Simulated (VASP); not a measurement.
# Ir3C in VASP: a series of runs, part 2 of 2

VASP 6.6.1. The steps go on from the part before.

## (4) Single point, PBE

INCAR reads:

```
PREC = Accurate
ENCUT = 520
EDIFF = 1E-6
ISMEAR = 0
SIGMA = 0.1
LREAL = F
LASPH = T
NELM = 60
ALGO = Normal
ISIF = 2
LWAVE = F
LCHARG = F
LDIPOL = T
IDIPOL = 3
DIPOL = 0.5 0.5 0.343
GGA = PE
NBANDS = 24
```

KPOINTS reads:

```
Automatic mesh
0
Gamma
  10 10 1
```

POSCAR reads:

```
Ir3C
1.0
    2.7367600872      0.0000000000      0.0000000000
    0.0000000000      2.7367600872      0.0000000000
    0.0000000000      0.0000000000     19.1883373414
Ir C
3 1
Direct
    0.5000000000      0.5000000000      0.2084599582
    0.0000000000      0.0000000000      0.3045662606
    0.5000000000      0.5000000000      0.4006776202
    0.8333333333      1.0000000000      0.4599186765
```

Potentials or basis: VASP PAW PBE potentials, release 64 (Ir, C).

On the command line:

```bash
$ cat potpaw_PBE.64/Ir/POTCAR potpaw_PBE.64/C/POTCAR > POTCAR
$ mpirun -np 1 vasp_std > vasp.out
```

OUTCAR:

```text
PREC = Accurate
   ENCUT = 520
   EDIFF = 1E-6
   ISMEAR = 0
   LREAL = F
   LASPH = T
   NELM = 60
   ISIF = 2
   GGA = PE

 ion  position               nearest neighbor table
   1  0.500  0.500  0.208-   2 2.67   2 2.67   2 2.67   2 2.67
   2  0.000  0.000  0.305-   1 2.67   1 2.67   1 2.67   1 2.67   3 2.67   3 2.67   3 2.67   3 2.67

   3  0.500  0.500  0.401-   4 2.00   4 2.00   4 2.55   4 2.55   2 2.67   2 2.67   2 2.67   2 2.67

   4  0.833  0.000  0.460-   3 2.00   3 2.00   3 2.55   3 2.55

  LATTYP: Found a simple tetragonal cell.
 ALAT       =     2.7367600872
 C/A-ratio  =     7.0113333760
[... 853 lines left out ...]
  -------------------------------------------------------------------------------------
  Total        1.0852138      2.0611121      5.4662776      0.0000000      0.0000000      1.8850215
  in kB       12.0980423     22.9774271     60.9384584      0.0000000      0.0000000     21.0143562
  external PRESSURE =      32.0046426 kB  Pullay stress =       0.0000000 kB

 VOLUME and BASIS-vectors are now :
 -----------------------------------------------------------------------------
  energy-cutoff  :      520.00
  volume of cell :      143.72
      direct lattice vectors                 reciprocal lattice vectors
     2.736760087  0.000000000  0.000000000     0.365395566  0.000000000  0.000000000
     0.000000000  2.736760087  0.000000000     0.000000000  0.365395566  0.000000000
     0.000000000  0.000000000 19.188337341     0.000000000  0.000000000  0.052114990

 POSITION                                       TOTAL-FORCE (eV/Angst)
 -----------------------------------------------------------------------------------
      1.36838      1.36838      4.00000        -0.144602      0.000000      0.119741
      0.00000      0.00000      5.84412        -0.464853      0.000000     -3.105260
      1.36838      1.36838      7.68834         0.168717      0.000000      2.827220
      2.28063      0.00000      8.82507         0.440738      0.000000      0.158299
 -----------------------------------------------------------------------------------
    total drift:                                0.002351     -0.000000      0.001570

  FREE ENERGIE OF THE ION-ELECTRON SYSTEM (eV)
  ---------------------------------------------------
  free  energy   TOTEN  =       -30.5548452466 eV

  energy  without entropy=      -30.5328655046  energy(sigma->0) =      -30.54385538

 vacuum level on the upper side and lower side of the slab         5.314         4.777
```

OSZICAR:

```text
N       E                     dE             d eps       ncg     rms          rms(c)
[... 11 lines left out ...]
DAV:  12    -0.306317331397E+02    0.30122E-02   -0.34258E-02  2344   0.223E+00    0.254E+00
DAV:  13    -0.305644280546E+02    0.67305E-01   -0.69057E-02  2320   0.216E+00    0.102E+00
DAV:  14    -0.305559391818E+02    0.84889E-02   -0.27264E-02  2480   0.123E+00    0.471E-01
DAV:  15    -0.305555828385E+02    0.35634E-03   -0.35824E-03  2392   0.516E-01    0.398E-01
DAV:  16    -0.305548737753E+02    0.70906E-03   -0.23766E-03  2304   0.363E-01    0.217E-01
DAV:  17    -0.305548579425E+02    0.15833E-04   -0.46914E-04  2104   0.185E-01    0.159E-01
DAV:  18    -0.305548446703E+02    0.13272E-04   -0.46687E-05  2224   0.480E-02    0.138E-01
DAV:  19    -0.305548452466E+02   -0.57621E-06   -0.82588E-06  2104   0.280E-02
   1 F= -.30554845E+02 E0= -.30543855E+02  d E =-.219797E-01
```

Run time: 4.3 min. Hardware: 1 thread of Intel Xeon 8259CL, shared host; peak memory 0.3 GiB.

Results:

| Quantity | Value |
| --- | --- |
| Free energy | -30.5548 eV |
| Largest force | 3.140 eV/Å |
| Band gap on the k mesh | zero (an odd number of electrons rules out a gap without spin polarisation) |

Forces in eV/Å, atoms in the order of the input:
```
Ir  -0.145  0.000  0.120
Ir  -0.465  0.000 -3.105
Ir   0.169  0.000  2.827
C    0.441  0.000  0.158
```

Caveat: spin-orbit coupling is left out, which moves the levels of the heavy elements.

## (5) Single point, PBE

INCAR reads:

```
SYSTEM = Ir3C
ALGO = Normal
DIPOL = 0.5 0.5 0.345
EDIFF = 1E-7
ENCUT = 520
GGA = PE
IDIPOL = 3
ISIF = 2
ISMEAR = 0
LASPH = .True.
LCHARG = .False.
LDIPOL = .True.
LREAL = .False.
LWAVE = .False.
NBANDS = 24
NELM = 100
PREC = Accurate
SIGMA = 0.1
```

KPOINTS reads:

```
k-points
0
Gamma
  10 10 1
  0 0 0
```

POSCAR: that of step 4 with these lines changed.

```diff
@@ -11,2 +11,2 @@
     0.5000000000      0.5000000000      0.4006776202
-    0.8333333333      1.0000000000      0.4599186765
+    0.6666666667      1.0000000000      0.4664303461
```

On the command line:

```bash
$ cat potpaw_PBE.64/Ir/POTCAR potpaw_PBE.64/C/POTCAR > POTCAR
$ mpirun -np 1 vasp_std > vasp.out
```

Run time: 6.8 min. Hardware: 1 thread of Intel Xeon 8259CL, shared host; peak memory 0.3 GiB.

Results (log left out):

- Free energy: -30.6475 eV
- Largest force: 2.876 eV/Å
- Band gap on the k mesh: zero (an odd number of electrons rules out a gap without spin polarisation)

Forces in eV/Å, atoms in the order of the input:
```
Ir  -0.078  0.000  0.023
Ir  -0.207  0.000 -2.869
Ir   0.657  0.000  2.559
C   -0.372  0.000  0.287
```

Levels at points of the mesh, in eV from the Fermi level:
```tsv
k point	band 13	band 14	band 15	band 16	band 17	band 18
(0.00, 0.00, 0.00)	-1.47	-1.43	-0.42	0.15	0.29	0.53
(0.50, 0.00, 0.00)	-2.09	-0.83	0.12	0.21	0.41	1.45
(0.00, 0.50, 0.00)	-1.65	-1.09	-0.45	0.25	0.28	0.71
(0.50, 0.50, 0.00)	-0.07	0.42	1.14	1.25	1.86	1.87
```

Caveat: spin-orbit coupling is left out, which moves the levels of the heavy elements.

## (6) Summary

```tsv
cell	gap on the mesh (eV)	largest force (eV/Å)
as given, atomic positions A	none	2.16
as given, atomic positions B	none	1.88
as given, atomic positions C	none	3.14
as given, atomic positions D	none	2.88
```

Alike in all rows: task single point; level PBE; potentials or basis VASP PAW PBE potentials, release 64 (Ir, C); no spin polarisation; k mesh 10 × 10 × 1; cutoff (eV) 520; smearing gaussian 0.1 eV.

Caveats: spin-orbit coupling is left out, which moves the levels of the heavy elements.

Absolute energies hang on the potentials; compare differences alone.
